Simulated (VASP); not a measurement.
# GaN (P6_3/mmc) in VASP: single point with PBE

Aim: the single point of GaN with PBE.

Everything below comes from runs of VASP 6.6.1. Logs are shortened: lines on timing, memory, paths and dates and some standing lists are left out, and cuts for length are marked.

**1. The cell of the first run**

It takes space group P6_3/mmc (No. 194, hexagonal). Conventional cell: a = 3.218 Å, b = 3.218 Å, c = 5.243 Å, α = 90.00°, β = 90.00°, γ = 120.00°. Ga (site symmetry -6m2) has 3 N at 1.86 Å within 2.5 Å. Within 2.5 Å of N (site symmetry -6m2) lie 3 Ga at 1.86 Å.

**2. Single point, PBE**

INCAR reads:

```
SYSTEM = GaN
ALGO = Normal ; EDIFF = 1E-6
ENCUT = 600 ; GGA = PE
GGA_COMPAT = .FALSE. ; ISIF = 2
ISMEAR = 0 ; LASPH = .TRUE.
LCHARG = .TRUE. ; LELF = .TRUE.
LREAL = .FALSE. ; LVHAR = .TRUE.
LWAVE = .FALSE. ; NBANDS = 26
NELM = 120 ; PREC = Accurate
SIGMA = 0.01
```

KPOINTS reads:

```
k-points
0
G
  8 8 5
  0 0 0
```

POSCAR reads:

```
GaN
1.0
    3.2183809660      0.0000000000      0.0000000000
   -1.6091904830      2.7871996756      0.0000000000
    0.0000000000      0.0000000000      5.2429781374
Ga N
2 2
Direct
    0.3333333333      0.6666666667      0.0000000000
    0.6666666667      0.3333333333      0.5000000000
    0.3333333333      0.6666666667      0.5000000000
    0.6666666667      0.3333333333      0.0000000000
```

Potentials or basis: VASP PAW PBE potentials, release 64 (Ga_d, N).

On the command line:

```console
$ cat potpaw_PBE.64/Ga_d/POTCAR potpaw_PBE.64/N/POTCAR > POTCAR
$ mpirun -np 1 vasp_std > vasp.out
```

OUTCAR:

```text
SYSTEM = GaN
   EDIFF = 1E-6
   ENCUT = 600
   GGA = PE
   ISIF = 2
   ISMEAR = 0
   LASPH = .TRUE.
   LREAL = .FALSE.
   NELM = 120
   PREC = Accurate

 ion  position               nearest neighbor table
   1  0.333  0.667  0.000-   4 1.86   4 1.86   4 1.86
   2  0.667  0.333  0.500-   3 1.86   3 1.86   3 1.86
   3  0.333  0.667  0.500-   2 1.86   2 1.86   2 1.86
   4  0.667  0.333  0.000-   1 1.86   1 1.86   1 1.86

  LATTYP: Found a hexagonal cell.
 ALAT       =     3.2183809660
 C/A-ratio  =     1.6290731870

  Lattice vectors:

 A1 = (   3.2183809660,   0.0000000000,   0.0000000000)
 A2 = (  -1.6091904830,   2.7871996756,   0.0000000000)
 A3 = (   0.0000000000,   0.0000000000,   5.2429781374)

Analysis of symmetry for initial positions (statically):
=====================================================================
 Subroutine PRICEL returns:
 Original cell was already a primitive cell.

 Routine SETGRP: Setting up the symmetry group for a
 hexagonal supercell.

 Subroutine GETGRP returns: Found 24 space group operations
 (whereof 12 operations were pure point group operations)
 out of a pool of 24 trial point group operations.

The static configuration has the point symmetry D_3h.
 The point group associated with its full space group is D_6h.

Analysis of symmetry for dynamics (positions and initial velocities):
=====================================================================
 Subroutine PRICEL returns:
 Original cell was already a primitive cell.

 Routine SETGRP: Setting up the symmetry group for a
 hexagonal supercell.

 Subroutine GETGRP returns: Found 24 space group operations
 (whereof 12 operations were pure point group operations)
 out of a pool of 24 trial point group operations.

The dynamic configuration has the point symmetry D_3h.
 The point group associated with its full space group is D_6h.

 Subroutine INISYM returns: Found 24 space group operations
 (whereof 12 operations are pure point group operations),
 and found     1 'primitive' translations

----------------------------------------------------------------------------------------

                                     Primitive cell

[... 84 lines left out ...]
 SYSTEM =  GaN
   PREC   = accura    normal or accurate (medium, high low for compatibility)
   ISTART =      0    job   : 0-new  1-cont  2-samecut
   ICHARG =      2    charge: 1-file 2-atom 10-const
   ISPIN  =      1    spin polarized calculation?
   LNONCOLLINEAR =      F non collinear calculations
   LSORBIT =      F    spin-orbit coupling
   LASPH  =      T    aspherical Exc in radial PAW
   ENCUT  =  600.0 eV  44.10 Ry    6.64 a.u.   6.43  6.43 10.47*2*pi/ulx,y,z
   NELM   =    120;   NELMIN=  2; NELMDL= -5     # of ELM steps
   EDIFF  = 0.1E-05   stopping-criterion for ELM
   LREAL  =      F    real-space projection
   EDIFFG = 0.1E-04   stopping-criterion for IOM
   NSW    =      0    number of steps for IOM
   IBRION =     -1    ionic relax: 0-MD 1-quasi-New 2-CG
   NFREE  =      0    steps in history (QN), initial steepest desc. (CG)
   ISIF   =      2    stress and relaxation
   ISYM   =      2    0-nonsym 1-usesym 2-fastsym
   POTIM  = 0.5000    time-step for ionic-motion
   TEBEG  =    0.0;   TEEND  =   0.0 temperature during run
   PSTRESS=    0.0 pullay stress
   NELECT =      36.0000    total number of electrons
   NUPDOWN=      -1.0000    fix difference up-down
   EMIN   =  10.00;   EMAX   =-10.00  energy-range for DOS
   EFERMI =   0.00;   METHOD = LEGACY
   ISMEAR =     0;   SIGMA  =   0.01  broadening in eV -4-tet -1-fermi 0-gaus
   EFERMI_NEDOS =   21; number of points for ismear=-14 and -15
   IALGO  =     38    algorithm
   IMIX   =      4    mixing-type and parameters
     AMIX     =   0.40;   BMIX     =  1.00
     AMIX_MAG =   1.60;   BMIX_MAG =  1.00
  volume/ion in A,a.u.               =      11.76        79.35
  Fermi-wavevector in a.u.,A,eV,Ry     =   1.497549  2.829958 30.513160  2.242654
  Thomas-Fermi vector in A             =   2.609423
   LORBIT       =      0    0 simple, 1 ext, 2 COOP (PROOUT), +10 PAW based schemes
   GGA     = PE    functional components
   LHFCALC =     F    Hartree Fock is set to
   AEXX    =    0.0000 exact exchange contribution
   IVDW    =     0    specifies the selected vdW correction
   LEPSILON=     F    determine dielectric tensor
   LRPA    =     F    only Hartree local field effects (RPA)
 non-spin polarized calculation
 Gauss-broadening in eV      SIGMA  =   0.01
  energy-cutoff  :      600.00
  volume of cell :       47.03
 maximum number of plane-waves:      1593
 NGX is ok and might be reduce to    28

 number of electron      36.0000005 magnetization

 Free energy of the ion-electron system (eV)
  ---------------------------------------------------
  ext. energy  EPLUGINS =         0.00000000
  ---------------------------------------------------
  free energy    TOTEN  =       -23.27785031 eV

  energy without entropy =      -23.27785031  energy(sigma->0) =      -23.27785031

 E-fermi :   5.4055     XC(G=0): -11.5002

 val. band max:        5.2908105670   @ k =   0.0000   0.0000   0.0000
 cond. band min:       6.9706434898   @ k =   0.0000   0.0000   0.0000
 fundamental gap:      1.6798329228
 Fermi energy:         5.4054569208

 k-point     1 :       0.0000    0.0000    0.0000
  band No.  band energies     occupation
      1     -11.0900      2.00000
      2     -10.4337      2.00000
      3      -8.6171      2.00000
      4      -8.6171      2.00000
      5      -8.6120      2.00000
      6      -8.6120      2.00000
[... 685 lines left out ...]
     25      18.1927      0.00000
     26      18.3920      0.00000

 [... further k-points ...]
[... 5 lines left out ...]
  --------------------------------------------------------------------------------------
  -------------------------------------------------------------------------------------
  Total        3.9160273      3.9160273      0.0828122      0.0000000      0.0000000     -0.0000000
  in kB      133.4051869    133.4051869      2.8211184      0.0000000      0.0000000     -0.0000000
  external PRESSURE =      89.8771640 kB  Pullay stress =       0.0000000 kB

 VOLUME and BASIS-vectors are now :
 -----------------------------------------------------------------------------
  energy-cutoff  :      600.00
  volume of cell :       47.03
      direct lattice vectors                 reciprocal lattice vectors
     3.218380966  0.000000000  0.000000000     0.310715236  0.179391525  0.000000000
    -1.609190483  2.787199676  0.000000000     0.000000000  0.358783050  0.000000000
     0.000000000  0.000000000  5.242978137     0.000000000  0.000000000  0.190731293

 POSITION                                       TOTAL-FORCE (eV/Angst)
 -----------------------------------------------------------------------------------
     -0.00000      1.85813      0.00000         0.000000      0.000000      0.000000
      1.60919      0.92907      2.62149        -0.000000      0.000000      0.000000
     -0.00000      1.85813      2.62149         0.000000     -0.000000      0.000000
      1.60919      0.92907      0.00000        -0.000000      0.000000      0.000000
 -----------------------------------------------------------------------------------
    total drift:                               -0.000000      0.000000      0.000000

  FREE ENERGIE OF THE ION-ELECTRON SYSTEM (eV)
  ---------------------------------------------------
  free  energy   TOTEN  =       -23.2778503078 eV

  energy  without entropy=      -23.2778503078  energy(sigma->0) =      -23.27785031
```

stdout:

```text
POSCAR found type information on POSCAR GaN
 POSCAR found :  2 types and       4 ions
 scaLAPACK will be used
 LDA part: xc-table for (Slater+PW92), standard interpolation
 POSCAR, INCAR and KPOINTS ok, starting setup
 FFT: planning ... GRIDC
 FFT: planning ... GRID_SOFT
 FFT: planning ... GRID
 WAVECAR not read
 entering main loop
```

Run time: 82 s. Hardware: 1 thread of Intel Xeon 8259CL, shared host; peak memory 0.19 GiB.

What came out:

```yaml
Free_energy: -23.2779 eV
Pressure: 9.0 GPa
Band_gap_on_the_k_mesh: 1.68 eV
```

Caveat: the stress differs along the axes, from 0 to 13 GPa.
